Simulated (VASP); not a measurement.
# Ga16N17 (a cell with a defect) in VASP: single point with PBE

Aim: the single point of Ga16N17 (a cell with a defect) with PBE.

Program: VASP 6.6.1. These are calculated values, not measurements. Logs are shortened: lines on timing, memory, paths and dates and some standing lists are left out, and cuts for length are marked.

**1. The cell of the first run**

The cell holds a defect, 33 atoms: a = 6.437 Å, b = 6.437 Å, c = 10.487 Å, α = 90.00°, β = 90.00°, γ = 120.00°.

**2. Single point, PBE**

INCAR

```
SYSTEM = Ga16N17
  ALGO = Normal
  EDIFF = 1E-6
  ENCUT = 520
  GGA = PE
  GGA_COMPAT = .FALSE.
  ISIF = 2
  ISMEAR = -1
  LASPH = .TRUE.
  LCHARG = .FALSE.
  LREAL = Auto
  LWAVE = .FALSE.
  NBANDS = 168
  NELECT = 292.0
  NELM = 120
  PREC = Accurate
  SIGMA = 0.01
```

KPOINTS

```
k-points
0
G
  1 1 1
  0 0 0
```

POSCAR

```
Ga16N17
1.0
    6.4372426918      0.0000000000      0.0000000000
   -3.2186213459      5.5748157015      0.0000000000
    0.0000000000      0.0000000000     10.4870679887
Ga N
16 17
Direct
    0.3321452033      0.1719911190      0.2482489352
    0.1520295120      0.2970657073      0.5141481459
    0.3389779022      0.1650176300      0.7530847079
    0.1637105134      0.3337674303      0.9967109483
    0.3258699593      0.6772212593      0.2123561868
    0.1495199728      0.8508993450      0.5050509157
    0.3361858124      0.6637129001      0.7509895432
    0.1615240953      0.8413245342      0.9933957394
    0.8331497326      0.1689686814      0.2493129478
    0.6681459056      0.3326720179      0.5022549863
    0.8322902397      0.1678060931      0.7567770851
    0.6651361733      0.3372891436      1.0030770056
    0.8303205441      0.6697114327      0.2483596953
    0.7036429510      0.8489096207      0.5138208898
    0.8347817914      0.6610526095      0.7530048998
    0.6692696682      0.8390159583      0.9966321168
    0.3362815336      0.1673367473      0.4393086147
    0.1635888769      0.3353040127      0.1856391880
    0.3358838228      0.1734177480      0.9380473376
    0.1637587943      0.3259125899      0.6968275353
    0.2901306270      0.7096209131      0.3935085941
    0.1559336157      0.8466960278      0.1794146990
    0.3318142342      0.6711826134      0.9396770007
    0.1690625465      0.8307449532      0.6883299713
    0.8357462390      0.1655636358      0.4404750396
    0.6657022883      0.3365424046      0.1914428351
    0.8309154121      0.1719532967      0.9415244435
    0.6683483040      0.3316782271      0.6889668477
    0.8332730699      0.6646209971      0.4394571589
    0.6678314908      0.8387866574      0.1857577365
    0.8295433939      0.6664271153      0.9379817897
    0.6737434042      0.8364395973      0.6966237659
    0.3836341369      0.6167916043      0.4611266265
```

Potentials or basis: VASP PAW PBE potentials, release 64 (Ga_d, N).

Run with:

```
$ cat potpaw_PBE.64/Ga_d/POTCAR potpaw_PBE.64/N/POTCAR > POTCAR
$ mpirun -np 1 vasp_gam > vasp.out
```

OUTCAR:

```text
SYSTEM = Ga16N17
   EDIFF = 1E-6
   ENCUT = 520
   GGA = PE
   ISIF = 2
   ISMEAR = -1
   LASPH = .TRUE.
   LREAL = Auto
   NELECT = 292.0
   NELM = 120
   PREC = Accurate

 ion  position               nearest neighbor table
   1  0.332  0.172  0.248-  26 1.95  22 1.95  18 1.96  17 2.00
   2  0.152  0.297  0.514-  20 1.92  33 1.92  17 1.93  25 1.93   6 2.87  14 2.89
   3  0.339  0.165  0.753-  19 1.94  28 1.96  20 1.96  24 1.98
   4  0.164  0.334  0.997-  27 1.94  19 1.95  23 1.97  18 1.98
   5  0.326  0.677  0.212-  22 1.92  18 1.93  30 1.93  21 1.94
   6  0.150  0.851  0.505-  29 1.90  17 1.90  24 1.93  21 1.96  14 2.87   2 2.87
   7  0.336  0.664  0.751-  32 1.97  20 1.97  24 1.98  23 1.98
   8  0.162  0.841  0.993-  31 1.94  19 1.94  22 1.95  23 1.98
   9  0.833  0.169  0.249-  30 1.96  18 1.96  26 1.96  25 2.01
  10  0.668  0.333  0.502-  28 1.96  29 1.96  17 1.96  25 1.98
  11  0.832  0.168  0.757-  27 1.94  20 1.95  32 1.95  28 1.96
  12  0.665  0.337  0.003-  27 1.96  31 1.96  19 1.96  26 1.98
  13  0.830  0.670  0.248-  26 1.95  22 1.96  30 1.96  29 2.00
  14  0.704  0.849  0.514-  29 1.92  32 1.92  33 1.92  25 1.93   6 2.87   2 2.89
  15  0.835  0.661  0.753-  31 1.94  28 1.96  32 1.97  24 1.98
  16  0.669  0.839  0.997-  27 1.94  31 1.96  23 1.97  30 1.98
  17  0.336  0.167  0.439-   6 1.90   2 1.93  10 1.96   1 2.00
  18  0.164  0.335  0.186-   5 1.93   9 1.96   1 1.96   4 1.98
  19  0.336  0.173  0.938-   3 1.94   8 1.94   4 1.95  12 1.96
  20  0.164  0.326  0.697-   2 1.92  11 1.95   3 1.96   7 1.97
  21  0.290  0.710  0.394-  33 1.26   5 1.94   6 1.96
  22  0.156  0.847  0.179-   5 1.92   8 1.95   1 1.95  13 1.96
  23  0.332  0.671  0.940-  16 1.97   4 1.97   8 1.98   7 1.98
  24  0.169  0.831  0.688-   6 1.93   7 1.98  15 1.98   3 1.98
  25  0.836  0.166  0.440-   2 1.93  14 1.93  10 1.98   9 2.01
  26  0.666  0.337  0.191-  13 1.95   1 1.95   9 1.96  12 1.98
  27  0.831  0.172  0.942-  11 1.94   4 1.94  16 1.94  12 1.96
  28  0.668  0.332  0.689-  15 1.96   3 1.96  10 1.96  11 1.96
  29  0.833  0.665  0.439-   6 1.90  14 1.92  10 1.96  13 2.00
  30  0.668  0.839  0.186-   5 1.93   9 1.96  13 1.96  16 1.98
  31  0.830  0.666  0.938-   8 1.94  15 1.94  16 1.96  12 1.96
  32  0.674  0.836  0.697-  14 1.92  11 1.95   7 1.97  15 1.97
  33  0.384  0.617  0.461-  21 1.26   2 1.92  14 1.92

  LATTYP: Found a hexagonal cell.
 ALAT       =     6.4372426918
 C/A-ratio  =     1.6291242215

  Lattice vectors:

 A1 = (   6.4372426918,   0.0000000000,   0.0000000000)
 A2 = (  -3.2186213459,   5.5748157015,   0.0000000000)
 A3 = (   0.0000000000,   0.0000000000,  10.4870679887)

Analysis of symmetry for initial positions (statically):
=====================================================================
 Subroutine PRICEL returns:
 Original cell was already a primitive cell.

 Routine SETGRP: Setting up the symmetry group for a
 hexagonal supercell.

 Subroutine GETGRP returns: Found  1 space group operations
 (whereof  1 operations were pure point group operations)
 out of a pool of 24 trial point group operations.

The static configuration has the point symmetry C_1 .

Analysis of symmetry for dynamics (positions and initial velocities):
=====================================================================
 Subroutine PRICEL returns:
 Original cell was already a primitive cell.

 Routine SETGRP: Setting up the symmetry group for a
 hexagonal supercell.

 Subroutine GETGRP returns: Found  1 space group operations
 (whereof  1 operations were pure point group operations)
 out of a pool of 24 trial point group operations.

The dynamic configuration has the point symmetry C_1 .

 Subroutine INISYM returns: Found  1 space group operations
 (whereof  1 operations are pure point group operations),
 and found     1 'primitive' translations

----------------------------------------------------------------------------------------

                                     Primitive cell

  volume of cell :     376.3436

  direct lattice vectors                    reciprocal lattice vectors
     6.437242692  0.000000000  0.000000000     0.155346015  0.089689064  0.000000000
    -3.218621346  5.574815702  0.000000000     0.000000000  0.179378127  0.000000000
     0.000000000  0.000000000 10.487067989     0.000000000  0.000000000  0.095355537

  length of vectors
     6.437242692  6.437242692 10.487067989     0.179378127  0.179378127  0.095355537

  position of ions in fractional coordinates (direct lattice)
     0.332145203  0.171991119  0.248248935
     0.152029512  0.297065707  0.514148146
     0.338977902  0.165017630  0.753084708
     0.163710513  0.333767430  0.996710948
     0.325869959  0.677221259  0.212356187
     0.149519973  0.850899345  0.505050916
[... 25 lines left out ...]
     0.673743404  0.836439597  0.696623766
     0.383634137  0.616791604  0.461126626

  ion indices of the primitive-cell ions
   primitive index   ion index
                 1           1
                 2           2
                 3           3
                 4           4
                 5           5
                 6           6
[... 25 lines left out ...]
                32          32
                33          33

----------------------------------------------------------------------------------------

 KPOINTS: k-points

Automatic generation of k-mesh.
 Grid dimensions read from file:
 generate k-points for:    1    1    1

 Generating k-lattice:

  Cartesian coordinates                     Fractional coordinates (reciprocal lattice)
     0.155346015  0.089689064  0.000000000     1.000000000 -0.000000000  0.000000000
     0.000000000  0.179378127  0.000000000     0.000000000  1.000000000  0.000000000
     0.000000000  0.000000000  0.095355537     0.000000000  0.000000000  1.000000000

  Length of vectors
     0.179378127  0.179378127  0.095355537

  Shift w.r.t. Gamma in fractional coordinates (k-lattice)
     0.000000000  0.000000000  0.000000000

 Subroutine IBZKPT returns following result:
 ===========================================

 Found      1 irreducible k-points:

 Following reciprocal coordinates:
            Coordinates               Weight
  0.000000  0.000000  0.000000      1.000000
   k-points           NKPTS =      1   k-points in BZ     NKDIM =      1   number of bands    NBANDS=    168
   number of dos      NEDOS =    301   number of ions     NIONS =     33
   total plane-waves  NPLWV = 184320
   dimension x,y,z NGX =    48 NGY =   48 NGZ =   80
   dimension x,y,z NGXF=    96 NGYF=   96 NGZF=  160
   ions per type =              16  17
   NGX,Y,Z   is equivalent  to a cutoff of  12.40, 12.40, 12.68 a.u.
   NGXF,Y,Z  is equivalent  to a cutoff of  24.79, 24.79, 25.36 a.u.
 SYSTEM =  Ga16N17
   PREC   = accura    normal or accurate (medium, high low for compatibility)
   ISTART =      0    job   : 0-new  1-cont  2-samecut
   ICHARG =      2    charge: 1-file 2-atom 10-const
   ISPIN  =      1    spin polarized calculation?
   LNONCOLLINEAR =      F non collinear calculations
   LSORBIT =      F    spin-orbit coupling
   LASPH  =      T    aspherical Exc in radial PAW
   ENCUT  =  520.0 eV  38.22 Ry    6.18 a.u.  11.97 11.97 19.50*2*pi/ulx,y,z
   NELM   =    120;   NELMIN=  2; NELMDL= -5     # of ELM steps
   EDIFF  = 0.1E-05   stopping-criterion for ELM
   LREAL  =      T    real-space projection
   EDIFFG = 0.1E-04   stopping-criterion for IOM
   NSW    =      0    number of steps for IOM
   IBRION =     -1    ionic relax: 0-MD 1-quasi-New 2-CG
   NFREE  =      0    steps in history (QN), initial steepest desc. (CG)
   ISIF   =      2    stress and relaxation
   ISYM   =      2    0-nonsym 1-usesym 2-fastsym
   POTIM  = 0.5000    time-step for ionic-motion
   TEBEG  =    0.0;   TEEND  =   0.0 temperature during run
   PSTRESS=    0.0 pullay stress
   NELECT =     292.0000    total number of electrons
   NUPDOWN=      -1.0000    fix difference up-down
   EMIN   =  10.00;   EMAX   =-10.00  energy-range for DOS
   EFERMI =   0.00;   METHOD = LEGACY
   ISMEAR =    -1;   SIGMA  =   0.01  broadening in eV -4-tet -1-fermi 0-gaus
   EFERMI_NEDOS =   21; number of points for ismear=-14 and -15
   IALGO  =     38    algorithm
   IMIX   =      4    mixing-type and parameters
     AMIX     =   0.40;   BMIX     =  1.00
     AMIX_MAG =   1.60;   BMIX_MAG =  1.00
  volume/ion in A,a.u.               =      11.40        76.96
  Fermi-wavevector in a.u.,A,eV,Ry     =   1.504323  2.842757 30.789797  2.262986
  Thomas-Fermi vector in A             =   2.615317
   LORBIT       =      0    0 simple, 1 ext, 2 COOP (PROOUT), +10 PAW based schemes
   GGA     = PE    functional components
   LHFCALC =     F    Hartree Fock is set to
   AEXX    =    0.0000 exact exchange contribution
   IVDW    =     0    specifies the selected vdW correction
   LEPSILON=     F    determine dielectric tensor
   LRPA    =     F    only Hartree local field effects (RPA)
 non-spin polarized calculation
  energy-cutoff  :      520.00
  volume of cell :      376.34
 maximum number of plane-waves:      5057
 NGX is ok and might be reduce to    48
   NGX = 23   NGY = 23   NGZ = 39

 number of electron     292.0000032 magnetization

 Free energy of the ion-electron system (eV)
  ---------------------------------------------------
  ext. energy  EPLUGINS =         0.00000000
  ---------------------------------------------------
  free energy    TOTEN  =      -192.18558897 eV

  energy without entropy =     -192.15787315  energy(sigma->0) =     -192.17173106

 E-fermi :   5.7867     XC(G=0): -11.5155

 val. band max:        5.7862621805   @ k =   0.0000   0.0000   0.0000
 cond. band min:       5.7871596061   @ k =   0.0000   0.0000   0.0000
 fundamental gap:      0.0008974256
 Fermi energy:         5.7867108933

 k-point     1 :       0.0000    0.0000    0.0000
  band No.  band energies     occupation
      1     -15.4561      2.00000
      2     -10.4355      2.00000
      3      -9.9780      2.00000
      4      -9.9612      2.00000
      5      -9.7928      2.00000
      6      -9.7881      2.00000
[... 150 lines left out ...]
    157      10.0157      0.00000
    158      10.2146      0.00000
 [bands above 158 left out]

------------------------ aborting loop because EDIFF is reached ----------------------------------------

  FORCE on cell =-STRESS in cart. coord.  units (eV):
  Direction    XX          YY          ZZ          XY          YZ          ZX
  --------------------------------------------------------------------------------------
  -------------------------------------------------------------------------------------
  Total       18.1819905     15.1902849     -8.1532266     -2.4605844     -1.6671834      2.7124382
  in kB       77.4047351     64.6683860    -34.7100799    -10.4752495     -7.0975667     11.5474462
  external PRESSURE =      35.7876804 kB  Pullay stress =       0.0000000 kB

 VOLUME and BASIS-vectors are now :
 -----------------------------------------------------------------------------
  energy-cutoff  :      520.00
  volume of cell :      376.34
      direct lattice vectors                 reciprocal lattice vectors
     6.437242692  0.000000000  0.000000000     0.155346015  0.089689064  0.000000000
    -3.218621346  5.574815702  0.000000000     0.000000000  0.179378127  0.000000000
     0.000000000  0.000000000 10.487067989     0.000000000  0.000000000  0.095355537

 POSITION                                       TOTAL-FORCE (eV/Angst)
 -----------------------------------------------------------------------------------
      1.58452      0.95882      2.60340        -0.036688      0.060849      0.421971
      0.02251      1.65609      5.39191         0.374076     -0.169751      0.112383
      1.65095      0.91994      7.89765        -0.028312      0.063957      0.205098
     -0.02043      1.86069     10.45258         0.026067     -0.020332      0.270322
     -0.08201      3.77538      2.22699         0.106759     -0.049685     -0.096660
     -1.77623      4.74361      5.29650         0.150301     -0.077404     -0.088336
[... 25 lines left out ...]
      1.64487      4.66300      7.30554         0.034712     -0.064335     -0.148610
      0.48433      3.43850      4.83587        -0.550770      0.327720     -0.640689
 -----------------------------------------------------------------------------------
    total drift:                                0.021165     -0.007860     -0.003866

  FREE ENERGIE OF THE ION-ELECTRON SYSTEM (eV)
  ---------------------------------------------------
  free  energy   TOTEN  =      -192.1855889727 eV

  energy  without entropy=     -192.1578731501  energy(sigma->0) =     -192.17173106
```

Wall time 1.9 min (1 thread of Intel Xeon 6975P-C (Granite Rapids), shared host); peak memory 0.41 GiB.

Results:

* Free energy: -192.1856 eV
* Largest force: 1.033 eV/Å

Forces in eV/Å, atoms in the order of the input:
```
Ga  -0.037  0.061  0.422
Ga   0.374 -0.170  0.112
Ga  -0.028  0.064  0.205
Ga   0.026 -0.020  0.270
Ga   0.107 -0.050 -0.097
Ga   0.150 -0.077 -0.088
Ga  -0.145  0.098  0.257
Ga   0.026 -0.024  0.382
Ga  -0.102  0.076  0.243
Ga  -0.144  0.081  0.042
Ga  -0.121  0.084  0.256
Ga   0.081 -0.045  0.196
Ga  -0.062  0.020  0.413
Ga   0.326 -0.241  0.115
Ga  -0.054  0.012  0.208
Ga   0.035 -0.025  0.282
N   -0.249 -0.154 -0.141
N    0.042  0.243 -0.326
N   -0.033 -0.081 -0.291
N    0.060  0.019 -0.135
N    0.270 -0.150  0.986
N    0.086 -0.067 -0.723
N   -0.007 -0.005 -0.116
N    0.088 -0.040 -0.209
N   -0.074  0.039 -0.207
N    0.073 -0.062 -0.040
N    0.055 -0.062 -0.239
N   -0.028  0.023 -0.184
N    0.008  0.286 -0.161
N   -0.216 -0.165 -0.350
N    0.009  0.070 -0.295
N    0.035 -0.064 -0.149
N   -0.551  0.328 -0.641
```

Caveat: the k points lie up to 1.13 Å⁻¹ apart, too coarse for converged energies, forces and pressures; the cell carries a net charge on a neutralising background, which shifts energy and pressure; the cell is charged against a uniform background, so pressure and absolute levels hang on convention; the standard files for N, O and F lose accuracy on very short bonds.
